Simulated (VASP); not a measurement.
# B64SbN63 (a cell with a defect) in VASP: a series of runs

Aim: see how the results for B64SbN63 (a cell with a defect) move with the level of theory and the settings. Levels: r2SCAN, PBE, HSE06. Tasks: single point.

Program: VASP 6.6.1. These are calculated values, not measurements. Logs are shortened: lines on timing, memory, paths and dates and some standing lists are left out, and cuts for length are marked.

## 1. The cell of the first run

The cell holds a defect, 128 atoms: a = 9.953 Å, b = 9.953 Å, c = 12.991 Å, α = 90.00°, β = 90.00°, γ = 120.00°.

## 2. Single point, r2SCAN

POSCAR

```
B64SbN63
1.0
    9.9533750459      0.0000000000      0.0000000000
   -4.9766875230      8.6198756432      0.0000000000
    0.0000000000      0.0000000000     12.9909657524
B N Sb
64 63 1
Direct
    0.0832732768      0.1670433486      0.1190660519
    0.1655923814      0.0844844333      0.3671648309
    0.0831347980      0.1642824631      0.6509549645
    0.1671761973      0.0834889696      0.8833852879
    0.0831631428      0.4169751200      0.1159358911
    0.1655747368      0.3338151312      0.3477337295
[... 120 lines left out ...]
    0.9187317410      0.8334122326      0.6463496425
    0.4181735058      0.5834128186      0.5234960249
```

INCAR.step1

```
PREC = Accurate
ENCUT = 580
ISMEAR = -1
SIGMA = 0.01
LREAL = Auto
LASPH = True
NELM = 120
NBANDS = 326
GGA = PE
ALGO = Normal
EDIFF = 1E-5
LWAVE = True
LCHARG = False
GGA_COMPAT = False
ISYM = -1
KPAR = 1
```

INCAR.step2

```
PREC = Accurate
ENCUT = 580
EDIFF = 1E-6
ISMEAR = -1
SIGMA = 0.01
LREAL = Auto
LASPH = True
NELM = 120
ALGO = Normal
ISIF = 2
LWAVE = False
LCHARG = False
METAGGA = R2SCAN
LMIXTAU = True
NBANDS = 326
ISTART = 1
GGA_COMPAT = False
ISYM = -1
KPAR = 1
```

KPOINTS

```
explicit points
1
Reciprocal
  0.25000000   0.25000000   0.25000000 1
```

Potentials or basis: VASP PAW PBE potentials, release 64 (B, N, Sb).

Started as:

```console
cat potpaw_PBE.64/B/POTCAR potpaw_PBE.64/N/POTCAR potpaw_PBE.64/Sb/POTCAR > POTCAR
cp INCAR.step1 INCAR
mpirun -np 4 vasp_std > vasp.out
cp INCAR.step2 INCAR
mpirun -np 4 vasp_std > vasp.out
```

OUTCAR:

```text
PREC = Accurate
   ENCUT = 580
   EDIFF = 1E-6
   ISMEAR = -1
   LREAL = Auto
   LASPH = True
   NELM = 120
   ISIF = 2
   METAGGA = R2SCAN
   ISTART = 1
   ISYM = -1

 ion  position               nearest neighbor table
   1  0.083  0.167  0.119-  66 1.44  70 1.44 113 1.44
   2  0.166  0.084  0.367-  65 1.44  81 1.44  77 1.44
   3  0.083  0.164  0.651- 115 1.42  72 1.43  68 1.44
   4  0.167  0.083  0.883-  67 1.44  83 1.44  79 1.44
   5  0.083  0.417  0.116-  70 1.44  74 1.44 117 1.44
   6  0.166  0.334  0.348-  69 1.44  65 1.44  85 1.45
[... 17 lines left out ...]
  24  0.417  0.334  0.881-  87 1.44 102 1.44  83 1.44
  25  0.333  0.667  0.113-  93 1.44  74 1.44  90 1.44
  26  0.415  0.584  0.323-  89 1.46  85 1.46 104 1.46 128 2.60
  27  0.326  0.675  0.631-  76 1.43  95 1.43 128 2.11
  28  0.417  0.584  0.880-  91 1.44  87 1.44 106 1.44
  29  0.333  0.917  0.119-  93 1.44  82 1.44  78 1.44
  30  0.415  0.834  0.348-  92 1.44 108 1.44  89 1.45
  31  0.334  0.918  0.650-  95 1.43  84 1.43  80 1.44
  32  0.417  0.833  0.881-  91 1.44  94 1.44 110 1.44
[... 93 lines left out ...]
 126  0.834  0.917  0.883-  64 1.44  52 1.44  48 1.44
 127  0.919  0.833  0.646-  15 1.43  63 1.44  59 1.44
 128  0.418  0.583  0.523-  43 2.11  23 2.11  27 2.11  26 2.60

IMPORTANT INFORMATION: All symmetrisations will be switched off!
NOSYMM: (Re-)initialisation of all symmetry stuff for point group C_1.

----------------------------------------------------------------------------------------

                                     Primitive cell

  volume of cell :    1114.5840

  direct lattice vectors                    reciprocal lattice vectors
     9.953375046  0.000000000  0.000000000     0.100468434  0.058005477  0.000000000
    -4.976687523  8.619875643  0.000000000     0.000000000  0.116010954  0.000000000
     0.000000000  0.000000000 12.990965752     0.000000000  0.000000000  0.076976571

  length of vectors
     9.953375046  9.953375046 12.990965752     0.116010954  0.116010954  0.076976571

  position of ions in fractional coordinates (direct lattice)
     0.083273277  0.167043349  0.119066052
     0.165592381  0.084484433  0.367164831
     0.083134798  0.164282463  0.650954965
     0.167176197  0.083488970  0.883385288
     0.083163143  0.416975120  0.115935891
     0.165574737  0.333815131  0.347733729
[... 120 lines left out ...]
     0.918731741  0.833412233  0.646349642
     0.418173506  0.583412819  0.523496025

  ion indices of the primitive-cell ions
   primitive index   ion index
                 1           1
                 2           2
                 3           3
                 4           4
                 5           5
                 6           6
[... 120 lines left out ...]
               127         127
               128         128

----------------------------------------------------------------------------------------

 KPOINTS: explicit points

Read explicit list of k-points.

 Found      1 k-points:
   k-points           NKPTS =      1   k-points in BZ     NKDIM =      1   number of bands    NBANDS=    328
   number of dos      NEDOS =    301   number of ions     NIONS =    128
   total plane-waves  NPLWV = 691200
   dimension x,y,z NGX =    80 NGY =   80 NGZ =  108
   dimension x,y,z NGXF=   160 NGYF=  160 NGZF=  216
   ions per type =              64  63   1
   NGX,Y,Z   is equivalent  to a cutoff of  13.36, 13.36, 13.82 a.u.
   NGXF,Y,Z  is equivalent  to a cutoff of  26.72, 26.72, 27.64 a.u.
 SYSTEM =  unknown system
   PREC   = accura    normal or accurate (medium, high low for compatibility)
   ISTART =      1    job   : 0-new  1-cont  2-samecut
   ICHARG =      0    charge: 1-file 2-atom 10-const
   ISPIN  =      1    spin polarized calculation?
   LNONCOLLINEAR =      F non collinear calculations
   LSORBIT =      F    spin-orbit coupling
   LASPH  =      T    aspherical Exc in radial PAW
   ENCUT  =  580.0 eV  42.63 Ry    6.53 a.u.  19.55 19.55 25.51*2*pi/ulx,y,z
   NELM   =    120;   NELMIN=  2; NELMDL=  0     # of ELM steps
   EDIFF  = 0.1E-05   stopping-criterion for ELM
   LREAL  =      T    real-space projection
   EDIFFG = 0.1E-04   stopping-criterion for IOM
   NSW    =      0    number of steps for IOM
   IBRION =     -1    ionic relax: 0-MD 1-quasi-New 2-CG
   NFREE  =      0    steps in history (QN), initial steepest desc. (CG)
   ISIF   =      2    stress and relaxation
   ISYM   =     -1    0-nonsym 1-usesym 2-fastsym
   POTIM  = 0.5000    time-step for ionic-motion
   TEBEG  =    0.0;   TEEND  =   0.0 temperature during run
   PSTRESS=    0.0 pullay stress
   NELECT =     512.0000    total number of electrons
   NUPDOWN=      -1.0000    fix difference up-down
   EMIN   =  10.00;   EMAX   =-10.00  energy-range for DOS
   EFERMI =   0.00;   METHOD = LEGACY
   ISMEAR =    -1;   SIGMA  =   0.01  broadening in eV -4-tet -1-fermi 0-gaus
   EFERMI_NEDOS =   21; number of points for ismear=-14 and -15
   IALGO  =     38    algorithm
   IMIX   =      4    mixing-type and parameters
     AMIX     =   0.40;   BMIX     =  1.00
     AMIX_MAG =   1.60;   BMIX_MAG =  1.00
  volume/ion in A,a.u.               =       8.71        58.76
  Fermi-wavevector in a.u.,A,eV,Ry     =   1.263166  2.387038 21.709310  1.595589
  Thomas-Fermi vector in A             =   2.396537
   LORBIT       =      0    0 simple, 1 ext, 2 COOP (PROOUT), +10 PAW based schemes
   METAGGA = R2SCAN    functional components
   LHFCALC =     F    Hartree Fock is set to
   AEXX    =    0.0000 exact exchange contribution
   IVDW    =     0    specifies the selected vdW correction
   LEPSILON=     F    determine dielectric tensor
   LRPA    =     F    only Hartree local field effects (RPA)
 non-spin polarized calculation
  energy-cutoff  :      580.00
  volume of cell :     1114.58
 maximum number of plane-waves:     35336
 NGX is ok and might be reduce to    80

 number of electron     511.9999987 magnetization

 Free energy of the ion-electron system (eV)
  ---------------------------------------------------
  ext. energy  EPLUGINS =         0.00000000
  ---------------------------------------------------
  free energy    TOTEN  =     -1241.31608299 eV

  energy without entropy =    -1241.31608299  energy(sigma->0) =    -1241.31608299

 E-fermi :   3.7265     XC(G=0): -11.0061

 val. band max:        3.4233474245   @ k =   0.2500   0.2500   0.2500
 cond. band min:       6.8461142134   @ k =   0.2500   0.2500   0.2500
 fundamental gap:      3.4227667889
 Fermi energy:         3.7265292138

 k-point     1 :       0.2500    0.2500    0.2500
  band No.  band energies     occupation
      1     -16.2271      2.00000
      2     -16.1217      2.00000
      3     -15.9715      2.00000
      4     -15.9193      2.00000
      5     -15.9043      2.00000
      6     -15.8258      2.00000
[... 260 lines left out ...]
    267       8.2245      0.00000
    268       8.2751      0.00000
 [bands above 268 left out]

------------------------ aborting loop because EDIFF is reached ----------------------------------------

  FORCE on cell =-STRESS in cart. coord.  units (eV):
  Direction    XX          YY          ZZ          XY          YZ          ZX
  --------------------------------------------------------------------------------------
  -------------------------------------------------------------------------------------
  Total       54.4880426     51.9135688     35.6210492     -2.1854915     -0.0907890      0.1934054
  in kB       78.3247437     74.6240234     51.2040700     -3.1415711     -0.1305061      0.2780138
  external PRESSURE =      68.0509457 kB  Pullay stress =       0.0000000 kB

 VOLUME and BASIS-vectors are now :
 -----------------------------------------------------------------------------
  energy-cutoff  :      580.00
  volume of cell :     1114.58
      direct lattice vectors                 reciprocal lattice vectors
     9.953375046  0.000000000  0.000000000     0.100468434  0.058005477  0.000000000
    -4.976687523  8.619875643  0.000000000     0.000000000  0.116010954  0.000000000
     0.000000000  0.000000000 12.990965752     0.000000000  0.000000000  0.076976571

 POSITION                                       TOTAL-FORCE (eV/Angst)
 -----------------------------------------------------------------------------------
     -0.00247      1.43989      1.54678         0.002180      0.012406      0.000775
      1.22775      0.72825      4.76983        -0.005846      0.008260     -0.005834
      0.00989      1.41609      8.45653        -0.023410      0.005806     -0.025187
      1.24847      0.71966     11.47603        -0.002638      0.006662      0.001077
     -1.24740      3.59427      1.50612         0.013950      0.002217      0.004643
     -0.01327      2.87744      4.51740         0.004204      0.010909     -0.002328
[... 120 lines left out ...]
      4.99685      7.18391      8.39671         0.002702     -0.004611      0.034594
      1.25877      5.02895      6.80072        -0.002868      0.011299      0.080845
 -----------------------------------------------------------------------------------
    total drift:                               -0.007801      0.058991     -0.013950

  FREE ENERGIE OF THE ION-ELECTRON SYSTEM (eV)
  ---------------------------------------------------
  free  energy   TOTEN  =     -1241.3160829929 eV

  energy  without entropy=    -1241.3160829929  energy(sigma->0) =    -1241.31608299
```

It took 32 min on 4 MPI ranks of AMD EPYC, shared host; peak memory 0.61 GiB.

What came out:

- Free energy: -1241.3161 eV
- Pressure: 6.8 GPa
- Largest force: 0.243 eV/Å
- Band gap on the k mesh: 3.42 eV

Forces in eV/Å, atoms in the order of the input:
```
B    0.002  0.012  0.001
B   -0.006  0.008 -0.006
B   -0.023  0.006 -0.025
B   -0.003  0.007  0.001
B    0.014  0.002  0.005
B    0.004  0.011 -0.002
B   -0.021 -0.013  0.003
B    0.005  0.011  0.004
B    0.015 -0.008  0.000
B    0.007  0.007 -0.004
B   -0.011 -0.023 -0.024
B    0.009  0.004  0.005
B    0.001  0.000 -0.006
B    0.001 -0.001 -0.007
B    0.006 -0.001  0.016
B    0.003 -0.003  0.004
B    0.004  0.011  0.000
B    0.004  0.006 -0.013
B    0.031  0.002 -0.022
B    0.004  0.004  0.001
B    0.002  0.007  0.001
B   -0.018  0.011 -0.005
B    0.003 -0.236  0.049
B   -0.002  0.009  0.002
B    0.009 -0.005  0.002
B   -0.008  0.003 -0.027
B   -0.203  0.122  0.047
B    0.001  0.000  0.017
B    0.015 -0.008 -0.001
B   -0.004 -0.010 -0.002
B    0.017  0.025 -0.024
B    0.004 -0.004  0.005
B    0.004  0.000  0.001
B   -0.006  0.004 -0.016
B    0.018  0.003  0.004
B    0.002 -0.005 -0.002
B   -0.005  0.002  0.003
B   -0.003  0.001 -0.017
B    0.029 -0.012  0.003
B   -0.006  0.006 -0.003
B   -0.005 -0.003  0.000
B   -0.019  0.009 -0.007
B    0.206  0.120  0.047
B   -0.006  0.000  0.003
B    0.004 -0.014  0.003
B   -0.008 -0.012 -0.004
B    0.002  0.027  0.005
B   -0.004 -0.005  0.004
B   -0.002 -0.001  0.001
B   -0.012  0.005 -0.013
B   -0.002  0.003  0.008
B   -0.003  0.003  0.000
B    0.002 -0.004  0.000
B   -0.008  0.000 -0.017
B    0.007 -0.016  0.006
B    0.007  0.006 -0.002
B   -0.007 -0.009 -0.001
B   -0.005 -0.007 -0.012
B    0.014 -0.026 -0.023
B    0.000 -0.002  0.000
B   -0.009 -0.007  0.000
B   -0.011 -0.001 -0.005
B   -0.018  0.020 -0.025
B   -0.007 -0.003  0.001
N    0.006 -0.008 -0.020
N   -0.003 -0.001 -0.003
N    0.005 -0.007 -0.004
N    0.003 -0.007  0.032
N    0.010  0.004 -0.014
N   -0.010 -0.004 -0.003
N   -0.002 -0.006 -0.004
N    0.014 -0.009  0.020
N   -0.002  0.005 -0.019
N   -0.012  0.000 -0.003
N   -0.001  0.002 -0.004
N    0.002  0.014  0.016
N    0.005 -0.002 -0.027
N   -0.007  0.004 -0.002
N    0.001 -0.002 -0.007
N   -0.004 -0.001  0.031
N    0.000 -0.007 -0.020
N   -0.005  0.002 -0.005
N    0.000 -0.007 -0.004
N   -0.026 -0.016  0.026
N    0.006  0.005 -0.015
N    0.003 -0.004 -0.002
N    0.000 -0.006  0.006
N   -0.017 -0.005  0.016
N    0.007 -0.004 -0.018
N   -0.003  0.002  0.004
N   -0.003 -0.001  0.005
N   -0.004  0.000 -0.021
N   -0.006  0.011 -0.003
N   -0.003 -0.002 -0.005
N   -0.015 -0.013  0.014
N   -0.003 -0.003 -0.017
N   -0.003  0.005 -0.009
N   -0.002 -0.004  0.002
N   -0.007  0.011  0.030
N   -0.005  0.003 -0.012
N    0.001 -0.002 -0.010
N    0.008 -0.005 -0.002
N    0.005 -0.005  0.029
N   -0.001 -0.005 -0.017
N    0.004 -0.001 -0.002
N    0.003  0.000  0.006
N   -0.007  0.013  0.015
N    0.002 -0.009 -0.014
N   -0.001  0.010 -0.002
N    0.003  0.004 -0.003
N    0.015 -0.011  0.017
N    0.007 -0.002 -0.018
N   -0.001  0.000 -0.004
N    0.005 -0.004 -0.002
N    0.022 -0.017  0.017
N    0.003  0.005 -0.017
N   -0.007 -0.001 -0.008
N    0.000  0.002  0.001
N   -0.014 -0.003  0.033
N    0.006  0.004 -0.020
N   -0.004  0.003 -0.005
N    0.006  0.003 -0.004
N   -0.002  0.026  0.024
N    0.011  0.000 -0.018
N   -0.001  0.003 -0.004
N    0.008 -0.001 -0.005
N    0.003 -0.005  0.035
Sb  -0.003  0.011  0.081
```

Caveat: the PAW data sets were made with another functional, which shifts forces and pressure a little; spin-orbit coupling is left out, which moves the levels of the heavy elements.

(Continued in part 2 of 3.)
